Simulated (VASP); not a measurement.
# Si7PO16 (a cell with a defect) in VASP: single point with PBE

Aim: the single point of Si7PO16 (a cell with a defect) with PBE.

Everything below comes from runs of VASP 6.6.1. Logs are shortened: lines on timing, memory, paths and dates and some standing lists are left out, and cuts for length are marked.

## Step 1: The cell of the first run

The cell holds a defect, 24 atoms: a = 8.726 Å, b = 8.726 Å, c = 7.186 Å, α = 65.69°, β = 65.69°, γ = 48.63°.

## Step 2: Single point, PBE

File INCAR:

```
PREC     = Accurate       # precision mode
ENCUT    = 520            # plane-wave cutoff, eV
EDIFF    = 1E-6           # SCF threshold, eV
ISMEAR   = -1             # smearing method
SIGMA    = 0.01           # smearing width, eV
LREAL    = False          # projectors in reciprocal space
LASPH    = True           # aspherical terms in the spheres
NELM     = 120            # most SCF steps
ALGO     = Normal         # electronic algorithm
ISIF     = 2              # what is computed and relaxed
LWAVE    = False          # write WAVECAR
LCHARG   = True           # write CHGCAR
GGA      = PE             # functional
LELF     = True           # ELF
LVHAR    = True         
NBANDS   = 82             # bands
NELECT   = 130.0        
GGA_COMPAT= False
```

File KPOINTS:

```
Automatic mesh
0
Gamma
  1 1 1
```

File POSCAR:

```
Si7PO16
1.0
    0.0000000000      5.0813926894      7.0944098913
    5.0813926894      0.0000000000      7.0944098913
    5.0813926894      5.0813926894      0.0000000000
Si P O
7 1 16
Direct
    0.2409247472      0.2421461709      0.4773422422
    0.7601062081      0.7518218259      0.9418832206
    0.0917127564      0.6329877771      0.1583049797
    0.5803102992      0.1902899216      0.6158747556
    0.4296605026      0.8299414068      0.3552927507
    0.9036744017      0.3415889705      0.8657955248
    0.0005703072      0.0070760324      0.2816184047
    0.4573666674      0.5536346130      0.7910016504
    0.0960880127      0.2025054815      0.6934687727
    0.5601119960      0.7801048683      0.1213797015
    0.4799556631      0.3730180520      0.7297197298
    1.0056673337      0.8381306241      0.2308671567
    0.3994043500      0.2575755223      0.5199603057
    0.9319766730      0.7236770773      1.0145557694
    0.2023042016      0.8836670372      0.3799053272
    0.6871043188      0.3959336841      0.8640184893
   -0.0072374097      0.1844638786      0.0775903374
    0.5753096341      0.6263467124      0.5105749416
    0.3755843080      0.0493958835      0.3608406944
    0.8750620428      0.5543774580      0.8390379373
    0.3366346020      0.4916060021      1.0590375121
    0.7862052628      0.1470219548      0.4377608705
    0.0642269677      0.4699468752      0.3620315773
    0.6605199784      0.9651668294      0.7707055304
```

Potentials or basis: VASP PAW PBE potentials, release 64 (Si, P, O).

Command:

```sh
$ cat potpaw_PBE.64/Si/POTCAR potpaw_PBE.64/P/POTCAR potpaw_PBE.64/O/POTCAR > POTCAR
$ mpirun -np 1 vasp_gam > vasp.out
```

OUTCAR:

```text
PREC = Accurate
   ENCUT = 520
   EDIFF = 1E-6
   ISMEAR = -1
   LREAL = False
   LASPH = True
   NELM = 120
   ISIF = 2
   GGA = PE
   NELECT = 130.0

 ion  position               nearest neighbor table
   1  0.241  0.242  0.477-  19 1.63   9 1.63  13 1.63  23 1.63   3 2.96   6 3.01
   2  0.760  0.752  0.942-  24 1.61  10 1.62  14 1.62  20 1.64   5 3.10   6 3.13
   3  0.092  0.633  0.158-  21 1.61  23 1.63  14 1.64  12 1.65   1 2.96   8 3.05
   4  0.580  0.190  0.616-  24 1.62  22 1.62  11 1.62  13 1.63
   5  0.430  0.830  0.355-  18 1.60  10 1.64  15 1.65  19 1.66   8 3.05   2 3.10
   6  0.904  0.342  0.866-  16 1.62  17 1.63   9 1.63  20 1.64   1 3.01   7 3.13   2 3.13
   7  0.001  0.007  0.282-  17 1.62  22 1.62  15 1.63  12 1.63   6 3.13
   8  0.457  0.554  0.791-  11 1.68  16 1.68  21 1.83  18 1.90   3 3.05   5 3.05
   9  0.096  0.203  0.693-   1 1.63   6 1.63
  10  0.560  0.780  0.121-   2 1.62   5 1.64
  11  0.480  0.373  0.730-   4 1.62   8 1.68
  12  0.006  0.838  0.231-   7 1.63   3 1.65
  13  0.399  0.258  0.520-   4 1.63   1 1.63
  14  0.932  0.724  0.015-   2 1.62   3 1.64
[... 8 lines left out ...]
  23  0.064  0.470  0.362-   1 1.63   3 1.63
  24  0.661  0.965  0.771-   2 1.61   4 1.62

  LATTYP: Found a body centered tetragonal cell.
 ALAT       =     7.1861744571
 C/A-ratio  =     1.9744608021

  Lattice vectors:

 A1 = (  -5.0813926894,   0.0000000000,   7.0944098913)
 A2 = (   5.0813926894,   0.0000000000,   7.0944098913)
 A3 = (   0.0000000000,   5.0813926894,  -7.0944098913)

Analysis of symmetry for initial positions (statically):
=====================================================================
 Subroutine PRICEL returns:
 Original cell was already a primitive cell.

 Routine SETGRP: Setting up the symmetry group for a
 body centered tetragonal supercell.

 Subroutine GETGRP returns: Found  1 space group operations
 (whereof  1 operations were pure point group operations)
 out of a pool of 16 trial point group operations.

The static configuration has the point symmetry C_1 .

Analysis of symmetry for dynamics (positions and initial velocities):
=====================================================================
 Subroutine PRICEL returns:
 Original cell was already a primitive cell.

 Routine SETGRP: Setting up the symmetry group for a
 body centered tetragonal supercell.

 Subroutine GETGRP returns: Found  1 space group operations
 (whereof  1 operations were pure point group operations)
 out of a pool of 16 trial point group operations.

The dynamic configuration has the point symmetry C_1 .

 Subroutine INISYM returns: Found  1 space group operations
 (whereof  1 operations are pure point group operations),
 and found     1 'primitive' translations

----------------------------------------------------------------------------------------

                                     Primitive cell

  volume of cell :     366.3632

  direct lattice vectors                    reciprocal lattice vectors
     0.000000000  5.081392689  7.094409891    -0.098398221  0.098398221  0.070478025
     5.081392689  0.000000000  7.094409891     0.098398221 -0.098398221  0.070478025
     5.081392689  5.081392689  0.000000000     0.098398221  0.098398221 -0.070478025

  length of vectors
     8.726465686  8.726465686  7.186174457     0.155985806  0.155985806  0.155985806

  position of ions in fractional coordinates (direct lattice)
     0.240924747  0.242146171  0.477342242
     0.760106208  0.751821826  0.941883221
     0.091712756  0.632987777  0.158304980
     0.580310299  0.190289922  0.615874756
     0.429660503  0.829941407  0.355292751
     0.903674402  0.341588970  0.865795525
[... 16 lines left out ...]
     0.064226968  0.469946875  0.362031577
     0.660519978  0.965166829  0.770705530

  ion indices of the primitive-cell ions
   primitive index   ion index
                 1           1
                 2           2
                 3           3
                 4           4
                 5           5
                 6           6
[... 16 lines left out ...]
                23          23
                24          24

----------------------------------------------------------------------------------------

 KPOINTS: Automatic mesh

Automatic generation of k-mesh.
 Grid dimensions read from file:
 generate k-points for:    1    1    1

 Generating k-lattice:

  Cartesian coordinates                     Fractional coordinates (reciprocal lattice)
    -0.098398221  0.098398221  0.070478025     1.000000000  0.000000000  0.000000000
     0.098398221 -0.098398221  0.070478025     0.000000000  1.000000000  0.000000000
     0.098398221  0.098398221 -0.070478025    -0.000000000 -0.000000000  1.000000000

  Length of vectors
     0.155985806  0.155985806  0.155985806

  Shift w.r.t. Gamma in fractional coordinates (k-lattice)
     0.000000000  0.000000000  0.000000000

 Subroutine IBZKPT returns following result:
 ===========================================

 Found      1 irreducible k-points:

 Following reciprocal coordinates:
            Coordinates               Weight
  0.000000  0.000000  0.000000      1.000000
   k-points           NKPTS =      1   k-points in BZ     NKDIM =      1   number of bands    NBANDS=     82
   number of dos      NEDOS =    301   number of ions     NIONS =     24
   total plane-waves  NPLWV = 264600
   dimension x,y,z NGX =    70 NGY =   70 NGZ =   54
   dimension x,y,z NGXF=   140 NGYF=  140 NGZF=  108
   ions per type =               7   1  16
   NGX,Y,Z   is equivalent  to a cutoff of  13.34, 13.34, 12.49 a.u.
   NGXF,Y,Z  is equivalent  to a cutoff of  26.67, 26.67, 24.98 a.u.
 SYSTEM =  unknown system
   PREC   = accura    normal or accurate (medium, high low for compatibility)
   ISTART =      0    job   : 0-new  1-cont  2-samecut
   ICHARG =      2    charge: 1-file 2-atom 10-const
   ISPIN  =      1    spin polarized calculation?
   LNONCOLLINEAR =      F non collinear calculations
   LSORBIT =      F    spin-orbit coupling
   LASPH  =      T    aspherical Exc in radial PAW
   ENCUT  =  520.0 eV  38.22 Ry    6.18 a.u.  16.23 16.23 13.36*2*pi/ulx,y,z
   NELM   =    120;   NELMIN=  2; NELMDL= -5     # of ELM steps
   EDIFF  = 0.1E-05   stopping-criterion for ELM
   LREAL  =      F    real-space projection
   EDIFFG = 0.1E-04   stopping-criterion for IOM
   NSW    =      0    number of steps for IOM
   IBRION =     -1    ionic relax: 0-MD 1-quasi-New 2-CG
   NFREE  =      0    steps in history (QN), initial steepest desc. (CG)
   ISIF   =      2    stress and relaxation
   ISYM   =      2    0-nonsym 1-usesym 2-fastsym
   POTIM  = 0.5000    time-step for ionic-motion
   TEBEG  =    0.0;   TEEND  =   0.0 temperature during run
   PSTRESS=    0.0 pullay stress
   NELECT =     130.0000    total number of electrons
   NUPDOWN=      -1.0000    fix difference up-down
   EMIN   =  10.00;   EMAX   =-10.00  energy-range for DOS
   EFERMI =   0.00;   METHOD = LEGACY
   ISMEAR =    -1;   SIGMA  =   0.01  broadening in eV -4-tet -1-fermi 0-gaus
   EFERMI_NEDOS =   21; number of points for ismear=-14 and -15
   IALGO  =     38    algorithm
   IMIX   =      4    mixing-type and parameters
     AMIX     =   0.40;   BMIX     =  1.00
     AMIX_MAG =   1.60;   BMIX_MAG =  1.00
  volume/ion in A,a.u.               =      15.27       103.01
  Fermi-wavevector in a.u.,A,eV,Ry     =   1.159005  2.190202 18.276609  1.343293
  Thomas-Fermi vector in A             =   2.295602
   LORBIT       =      0    0 simple, 1 ext, 2 COOP (PROOUT), +10 PAW based schemes
   GGA     = PE    functional components
   LHFCALC =     F    Hartree Fock is set to
   AEXX    =    0.0000 exact exchange contribution
   IVDW    =     0    specifies the selected vdW correction
   LEPSILON=     F    determine dielectric tensor
   LRPA    =     F    only Hartree local field effects (RPA)
 non-spin polarized calculation
  energy-cutoff  :      520.00
  volume of cell :      366.36
 maximum number of plane-waves:      4932
 NGX is ok and might be reduce to    70

 number of electron     130.0000006 magnetization

 Free energy of the ion-electron system (eV)
  ---------------------------------------------------
  ext. energy  EPLUGINS =         0.00000000
  ---------------------------------------------------
  free energy    TOTEN  =      -181.72681690 eV

  energy without entropy =     -181.72681690  energy(sigma->0) =     -181.72681690

 E-fermi :   2.5111     XC(G=0):  -8.2328

 val. band max:        2.2275845828   @ k =   0.0000   0.0000   0.0000
 cond. band min:       5.5657538910   @ k =   0.0000   0.0000   0.0000
 fundamental gap:      3.3381693082
 Fermi energy:         2.5111118051

 k-point     1 :       0.0000    0.0000    0.0000
  band No.  band energies     occupation
      1     -19.6273      2.00000
      2     -18.8317      2.00000
      3     -18.8017      2.00000
      4     -18.7799      2.00000
      5     -18.7488      2.00000
      6     -18.5801      2.00000
[... 69 lines left out ...]
     76       8.9934      0.00000
     77       9.1699      0.00000
 [bands above 77 left out]

------------------------ aborting loop because EDIFF is reached ----------------------------------------

  FORCE on cell =-STRESS in cart. coord.  units (eV):
  Direction    XX          YY          ZZ          XY          YZ          ZX
  --------------------------------------------------------------------------------------
  -------------------------------------------------------------------------------------
  Total        4.5752654      5.3555236     11.0771547      5.5984283     -5.9894860     -7.1507447
  in kB       20.0085254     23.4207465     48.4425522     24.4830160    -26.1931873    -31.2715975
  external PRESSURE =      30.6239414 kB  Pullay stress =       0.0000000 kB

 VOLUME and BASIS-vectors are now :
 -----------------------------------------------------------------------------
  energy-cutoff  :      520.00
  volume of cell :      366.36
      direct lattice vectors                 reciprocal lattice vectors
     0.000000000  5.081392689  7.094409891    -0.098398221  0.098398221  0.070478025
     5.081392689  0.000000000  7.094409891     0.098398221 -0.098398221  0.070478025
     5.081392689  5.081392689  0.000000000     0.098398221  0.098398221 -0.070478025

 POSITION                                       TOTAL-FORCE (eV/Angst)
 -----------------------------------------------------------------------------------
      3.65600      3.64980      3.42710        -0.014635      0.007750      0.016106
      8.60638      8.64848     10.72624        -0.052739     -0.038824      0.018139
      4.02087      1.27044      5.14132         0.107113     -0.082278     -0.035883
      4.09644      6.07829      5.46695         0.006983     -0.006537     -0.021043
      6.02264      3.98866      8.93613         0.002966     -0.107372      0.036303
      6.13519      8.99137      8.83441        -0.015982      0.022106      0.010020
[... 16 lines left out ...]
      4.22761      2.16599      3.78965         0.008835      0.003020     -0.011623
      8.82065      7.27262     11.53329         0.001548      0.008000      0.002684
 -----------------------------------------------------------------------------------
    total drift:                               -0.000584     -0.000318      0.001689

  FREE ENERGIE OF THE ION-ELECTRON SYSTEM (eV)
  ---------------------------------------------------
  free  energy   TOTEN  =      -181.7268169047 eV

  energy  without entropy=     -181.7268169047  energy(sigma->0) =     -181.72681690
```

Wall time 98 s (1 thread of Intel Xeon 8481C, shared host); peak memory 0.56 GiB.

Results:

```yaml
Free_energy: -181.7268 eV
Largest_force: 0.303 eV/Å
```

Forces on the atoms (eV/Å):
```
Si  -0.015  0.008  0.016
Si  -0.053 -0.039  0.018
Si   0.107 -0.082 -0.036
Si   0.007 -0.007 -0.021
Si   0.003 -0.107  0.036
Si  -0.016  0.022  0.010
Si   0.016 -0.018  0.001
P   -0.187  0.213 -0.109
O    0.001  0.011 -0.015
O    0.024  0.018 -0.040
O    0.119 -0.039  0.104
O   -0.038 -0.016 -0.002
O    0.005  0.007  0.027
O    0.003  0.037  0.007
O    0.024  0.028  0.007
O    0.079 -0.135 -0.033
O   -0.011 -0.004 -0.023
O    0.053  0.091 -0.066
O   -0.004 -0.001 -0.022
O    0.012 -0.005  0.010
O   -0.104 -0.018  0.138
O   -0.034  0.024  0.000
O    0.009  0.003 -0.012
O    0.002  0.008  0.003
```

Levels at points of the mesh, in eV from the Fermi level:
| k point | band 61 | band 62 | band 63 | band 64 | band 65 | band 66 | band 67 | band 68 | band 69 | band 70 |
| --- | --- | --- | --- | --- | --- | --- | --- | --- | --- | --- |
| (0.00, 0.00, 0.00) | -3.08 | -2.95 | -2.63 | -2.30 | -0.28 | 3.05 | 3.95 | 4.93 | 5.64 | 5.86 |

Caveat: the k points lie up to 0.98 Å⁻¹ apart, too coarse for converged energies, forces and pressures; the cell carries a net charge on a neutralising background, which shifts energy and pressure; the cell is charged against a uniform background, so pressure and absolute levels hang on convention.
